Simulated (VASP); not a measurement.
# W4C4N in VASP: further runs

The runs below take W4C4N through single point, with PBE+D3(BJ).

Program: VASP 6.6.1. These are calculated values, not measurements. Logs are shortened: lines on timing, memory, paths and dates and some standing lists are left out, and cuts for length are marked.

### 1 The cell of the first run

The cell holds a slab with vacuum, 18 atoms: a = 5.798 Å, b = 5.798 Å, c = 15.246 Å, α = 90.00°, β = 90.00°, γ = 120.00°.

### 2 Single point, PBE+D3(BJ)

File INCAR:

```
ALGO = Normal ; EDIFF = 1E-7
ENCUT = 520 ; GGA = PE
ISIF = 2 ; ISMEAR = -1
IVDW = 12 ; LASPH = T
LCHARG = F ; LREAL = Auto
LWAVE = F ; NBANDS = 92
NELM = 80 ; PREC = Accurate
SIGMA = 0.1
```

File KPOINTS:

```
k-points
0
Gamma
  3 3 1
```

File POSCAR:

```
W4C4N
1.0
    5.7980000000      0.0000000000      0.0000000000
   -2.8990000000      5.0212150000      0.0000000000
    0.0000000000      0.0000000000     15.2456000000
W C N
8 8 2
Direct
    0.0000000000      0.0000000000      0.0655926956
    0.0001783774      0.0002336088      0.2531473999
   -0.0000000498      0.4999999004      0.0655926956
    0.0001499360      0.5001263638      0.2530422548
    0.5000000000      0.0000000000      0.0655926956
    0.5001096066      0.0001609172      0.2532507084
    0.4999999502      0.4999999004      0.0655926956
    0.5000480395      0.5001140162      0.2531929212
    0.3334025315      0.1667202062      0.1521103794
    0.3333115470      0.1669042254      0.3260932335
    0.3334233729      0.6667436069      0.1521118880
    0.3332167008      0.6667003902      0.3260572887
    0.8333365995      0.1666821676      0.1520789605
    0.8338025811      0.1670729096      0.3259949756
    0.8333551368      0.6667175176      0.1520622999
    0.8336690231      0.6670172458      0.3258809755
    0.8811484971      0.5771158972      0.5206076507
    0.7720976745      0.3590718581      0.5290767828
```

Potentials or basis: VASP PAW PBE potentials, release 64 (W_sv, C, N).

Started as:

```
cat potpaw_PBE.64/W_sv/POTCAR potpaw_PBE.64/C/POTCAR potpaw_PBE.64/N/POTCAR > POTCAR
mpirun -np 1 vasp_std > vasp.out
```

OUTCAR:

```text
EDIFF = 1E-7
   ENCUT = 520
   GGA = PE
   ISIF = 2
   ISMEAR = -1
   IVDW = 12
   LASPH = T
   LREAL = Auto
   NELM = 80
   PREC = Accurate
 IVDW          = 12

 ion  position               nearest neighbor table
   1  0.000  0.000  0.066-  15 2.13  13 2.13   9 2.13   2 2.86   3 2.90   7 2.90   5 2.90   5 2.90
                             3 2.90   7 2.90
   2  0.000  0.000  0.253-  16 2.01  14 2.01  10 2.01   9 2.27  13 2.27  15 2.28   1 2.86   8 2.90
                             4 2.90   6 2.90   6 2.90   4 2.90   8 2.90
   3  1.000  0.500  0.066-  13 2.13  15 2.13  11 2.13   4 2.86   1 2.90   5 2.90   7 2.90   7 2.90
                             5 2.90   1 2.90
   4  0.000  0.500  0.253-  14 2.01  16 2.01  12 2.01  11 2.27  15 2.27  13 2.27   3 2.86   8 2.90
                             2 2.90   6 2.90   6 2.90   2 2.90   8 2.90
   5  0.500  0.000  0.066-  11 2.13  13 2.13   9 2.13   6 2.86   7 2.90   3 2.90   1 2.90   1 2.90
                             7 2.90   3 2.90
   6  0.500  0.000  0.253-  12 2.01  14 2.01  10 2.01   9 2.28  13 2.28  11 2.28   5 2.86   2 2.90
                             8 2.90   4 2.90   4 2.90   8 2.90   2 2.90
   7  0.500  0.500  0.066-  15 2.13   9 2.13  11 2.13   8 2.86   5 2.90   1 2.90   3 2.90   3 2.90
                             1 2.90   5 2.90
   8  0.500  0.500  0.253-  16 2.01  10 2.01  12 2.01  11 2.27   9 2.28  15 2.28   7 2.86   2 2.90
                             4 2.90   6 2.90   6 2.90   4 2.90   2 2.90
   9  0.333  0.167  0.152-   7 2.13   5 2.13   1 2.13   2 2.27   8 2.28   6 2.28
  10  0.333  0.167  0.326-   8 2.01   2 2.01   6 2.01
  11  0.333  0.667  0.152-   5 2.13   7 2.13   3 2.13   4 2.27   8 2.27   6 2.28
  12  0.333  0.667  0.326-   6 2.01   4 2.01   8 2.01
  13  0.833  0.167  0.152-   3 2.13   5 2.13   1 2.13   4 2.27   2 2.27   6 2.28
  14  0.834  0.167  0.326-   2 2.01   4 2.01   6 2.01
  15  0.833  0.667  0.152-   1 2.13   7 2.13   3 2.13   4 2.27   8 2.28   2 2.28
  16  0.834  0.667  0.326-   2 2.01   8 2.01   4 2.01
  17  0.881  0.577  0.521-  18 1.10
  18  0.772  0.359  0.529-  17 1.10

  LATTYP: Found a hexagonal cell.
 ALAT       =     5.7980000000
 C/A-ratio  =     2.6294584339

  Lattice vectors:

 A1 = (   5.7980000000,   0.0000000000,   0.0000000000)
 A2 = (  -2.8990000000,   5.0212150000,   0.0000000000)
 A3 = (   0.0000000000,   0.0000000000,  15.2456000000)

Analysis of symmetry for initial positions (statically):
=====================================================================
 Subroutine PRICEL returns:
 Original cell was already a primitive cell.

 Routine SETGRP: Setting up the symmetry group for a
 hexagonal supercell.

 Subroutine GETGRP returns: Found  1 space group operations
 (whereof  1 operations were pure point group operations)
[... 137 lines left out ...]
   TEBEG  =    0.0;   TEEND  =   0.0 temperature during run
   PSTRESS=    0.0 pullay stress
   NELECT =     154.0000    total number of electrons
   NUPDOWN=      -1.0000    fix difference up-down
   EMIN   =  10.00;   EMAX   =-10.00  energy-range for DOS
   EFERMI =   0.00;   METHOD = LEGACY
   ISMEAR =    -1;   SIGMA  =   0.10  broadening in eV -4-tet -1-fermi 0-gaus
   EFERMI_NEDOS =   21; number of points for ismear=-14 and -15
   IALGO  =     38    algorithm
   IMIX   =      4    mixing-type and parameters
     AMIX     =   0.40;   BMIX     =  1.00
     AMIX_MAG =   1.60;   BMIX_MAG =  1.00
  volume/ion in A,a.u.               =      24.66       166.40
  Fermi-wavevector in a.u.,A,eV,Ry     =   1.150371  2.173886 18.005314  1.323353
  Thomas-Fermi vector in A             =   2.287035
   LORBIT       =      0    0 simple, 1 ext, 2 COOP (PROOUT), +10 PAW based schemes
   GGA     = PE    functional components
   LHFCALC =     F    Hartree Fock is set to
   AEXX    =    0.0000 exact exchange contribution
   IVDW    =    12    specifies the selected vdW correction
   LEPSILON=     F    determine dielectric tensor
   LRPA    =     F    only Hartree local field effects (RPA)
 non-spin polarized calculation
  energy-cutoff  :      520.00
  volume of cell :      443.85
 maximum number of plane-waves:     11985
 NGX is ok and might be reduce to    48

 number of electron     153.9999997 magnetization

 Free energy of the ion-electron system (eV)
  ---------------------------------------------------
  ext. energy  EPLUGINS =         0.00000000
  ---------------------------------------------------
  free energy    TOTEN  =      -179.13776341 eV

  energy without entropy =     -178.99582288  energy(sigma->0) =     -179.06679314

 E-fermi :   1.2601     XC(G=0):  -7.1324

 val. band max:        0.8192211795   @ k =   0.3333   0.3333   0.0000
 cond. band min:       1.3472122328   @ k =   0.0000   0.0000   0.0000
 fundamental gap:      0.5279910533
 Fermi energy:         1.2601497944

 k-point     1 :       0.0000    0.0000    0.0000
  band No.  band energies     occupation
      1     -72.9046      2.00000
      2     -72.8447      2.00000
      3     -72.8417      2.00000
      4     -72.8375      2.00000
      5     -72.8329      2.00000
      6     -72.7757      2.00000
[... 449 lines left out ...]
     88       3.3841      0.00000
     89       3.6582      0.00000
 [bands above 89 left out]

------------------------ aborting loop because EDIFF is reached ----------------------------------------

 Edisp (eV)   -4.90005

 E8    (eV) :    -2.2811

  FORCE on cell =-STRESS in cart. coord.  units (eV):
  Direction    XX          YY          ZZ          XY          YZ          ZX
  --------------------------------------------------------------------------------------
  -------------------------------------------------------------------------------------
  Total       5.81496     7.70471     0.65600    -0.01523    -0.31427    -0.03952
  in kB      20.99066    27.81221     2.36801    -0.05499    -1.13443    -0.14267
  external pressure =       17.06 kB  Pullay stress =        0.00 kB

 VOLUME and BASIS-vectors are now :
 -----------------------------------------------------------------------------
  energy-cutoff  :      520.00
  volume of cell :      443.85
      direct lattice vectors                 reciprocal lattice vectors
     5.798000000  0.000000000  0.000000000     0.172473267  0.099577493  0.000000000
    -2.899000000  5.021215000  0.000000000     0.000000000  0.199154985  0.000000000
     0.000000000  0.000000000 15.245600000     0.000000000  0.000000000  0.065592696

 POSITION                                       TOTAL-FORCE (eV/Angst)
 -----------------------------------------------------------------------------------
      0.00000      0.00000      1.00000         0.002944      0.003803     -0.062815
      0.00036      0.00117      3.85938         0.000148     -0.003889     -0.034833
      4.34850      2.51061      1.00000         0.000540      0.003444     -0.076257
     -1.44900      2.51124      3.85778        -0.001441      0.001269     -0.042063
      2.89900      0.00000      1.00000         0.000500      0.002085     -0.051646
      2.89917      0.00081      3.86096        -0.001157      0.001316     -0.032599
[... 10 lines left out ...]
      3.43584      2.89782      7.93698        -0.003887      1.728431     -0.205112
      3.43567      1.80298      8.06609        -0.001639     -1.742233      0.200526
 -----------------------------------------------------------------------------------
    total drift:                                0.001219      0.005608      0.024587

  FREE ENERGIE OF THE ION-ELECTRON SYSTEM (eV)
  ---------------------------------------------------
  free  energy   TOTEN  =      -184.0378127432 eV

  energy  without entropy=     -183.8958722079  energy(sigma->0) =     -183.96684248
```

Run time: 13 min. Hardware: 1 thread of Intel Xeon Platinum 8559C (Emerald Rapids), shared host; peak memory 0.62 GiB.

What came out:

```yaml
Free_energy: -184.0378 eV
Largest_force: 1.754 eV/Å
Band_gap_on_the_k_mesh: zero (bands 77 and 78 overlap by 0.73 eV)
Dispersion_energy_per_atom: -0.272 eV
```

Forces in eV/Å, atoms in the order of the input:
```
W    0.003  0.004 -0.063
W    0.000 -0.004 -0.035
W    0.001  0.003 -0.076
W   -0.001  0.001 -0.042
W    0.001  0.002 -0.052
W   -0.001  0.001 -0.033
W    0.001  0.003 -0.059
W    0.002  0.001 -0.036
C    0.000  0.000  0.002
C    0.001 -0.002  0.102
C    0.000  0.000  0.004
C   -0.003 -0.002  0.101
C    0.000  0.001  0.002
C    0.000  0.000  0.100
C    0.001  0.000  0.002
C    0.001  0.005  0.086
N   -0.004  1.728 -0.205
N   -0.002 -1.742  0.201
```

Caveat: the k points lie up to 0.42 Å⁻¹ apart, too coarse for converged energies and pressures of a metal; the standard files for N, O and F lose accuracy on very short bonds; there is no dipole correction, which matters where the two faces differ; spin-orbit coupling is left out, which moves the levels of the heavy elements.

### 3 Single point, PBE+D3(BJ)

File INCAR:

```
SYSTEM = W4C4N
PREC = Accurate ; ENCUT = 520
EDIFF = 1E-6 ; ISMEAR = -1
SIGMA = 0.1 ; LREAL = Auto
LASPH = .True. ; NELM = 60
ALGO = Normal ; ISIF = 2
LWAVE = .False. ; LCHARG = .False.
GGA = PE ; IVDW = 12
NBANDS = 92
```

File KPOINTS:

```
regular mesh
0
Gamma
  3 3 1
  0 0 0
```

File POSCAR:

```
W4C4N
1.0
    5.7980000000      0.0000000000      0.0000000000
   -2.8990000000      5.0212150000      0.0000000000
    0.0000000000      0.0000000000     15.2456000000
W C N
8 8 2
Direct
    0.0000000000      0.0000000000      0.0655926956
   -0.0000042639      0.0001294507      0.2531946266
   -0.0000000498      0.4999999004      0.0655926956
   -0.0000405733      0.5000206125      0.2530290707
    0.5000000000      0.0000000000      0.0655926956
    0.4999347590      0.0000726916      0.2532867844
    0.4999999502      0.4999999004      0.0655926956
    0.4999059957      0.5000275830      0.2532176497
    0.3333295957      0.1666857524      0.1521379939
    0.3331701139      0.1667831391      0.3261275384
    0.3333595134      0.6666772883      0.1521173978
    0.3329614472      0.6665575961      0.3260423335
    0.8333115774      0.1666459214      0.1521051976
    0.8335160496      0.1670721130      0.3260528939
    0.8333108193      0.6666854536      0.1520529202
    0.8333212298      0.6668176925      0.3258615601
    1.0397399788      0.6702881673      0.5161191426
    0.9149934018      0.4667205049      0.5417198405
```

Potentials or basis: VASP PAW PBE potentials, release 64 (W_sv, C, N).

Started as:

```
cat potpaw_PBE.64/W_sv/POTCAR potpaw_PBE.64/C/POTCAR potpaw_PBE.64/N/POTCAR > POTCAR
mpirun -np 1 vasp_std > vasp.out
```

Wall time 13 min (1 thread of Intel Xeon Platinum 8559C (Emerald Rapids), shared host); peak memory 0.62 GiB.

Results (log left out):

```yaml
Free_energy: -184.0327 eV
Largest_force: 1.765 eV/Å
Band_gap_on_the_k_mesh: zero (bands 77 and 78 overlap by 0.73 eV)
Dispersion_energy_per_atom: -0.272 eV
```

Forces in eV/Å, atoms in the order of the input:
```
W    0.001  0.004 -0.056
W   -0.001  0.006 -0.040
W    0.000  0.000 -0.077
W    0.000  0.001 -0.042
W   -0.002  0.001 -0.043
W    0.001  0.000 -0.041
W   -0.002 -0.002 -0.053
W   -0.007 -0.003 -0.042
C    0.002 -0.001 -0.002
C    0.000  0.000  0.097
C    0.000  0.002  0.000
C    0.003  0.001  0.098
C   -0.002 -0.001  0.001
C    0.001 -0.002  0.098
C   -0.001  0.000  0.005
C    0.004 -0.003  0.102
N    0.214  1.638 -0.623
N   -0.210 -1.639  0.619
```

Levels at points of the mesh, in eV from the Fermi level:
```csv
k point,band 73,band 74,band 75,band 76,band 77,band 78,band 79,band 80,band 81,band 82
"(0.00, 0.00, 0.00)",-1.01,0.09,0.09,0.29,0.29,0.29,1.05,1.17,1.17,1.19
```

Caveat: the k points lie up to 0.42 Å⁻¹ apart, too coarse for converged energies and pressures of a metal; the standard files for N, O and F lose accuracy on very short bonds; there is no dipole correction, which matters where the two faces differ; spin-orbit coupling is left out, which moves the levels of the heavy elements.

[end of part 1 of 2]

The gap in the log of VASP goes by the Fermi energy; the results here count the filled bands.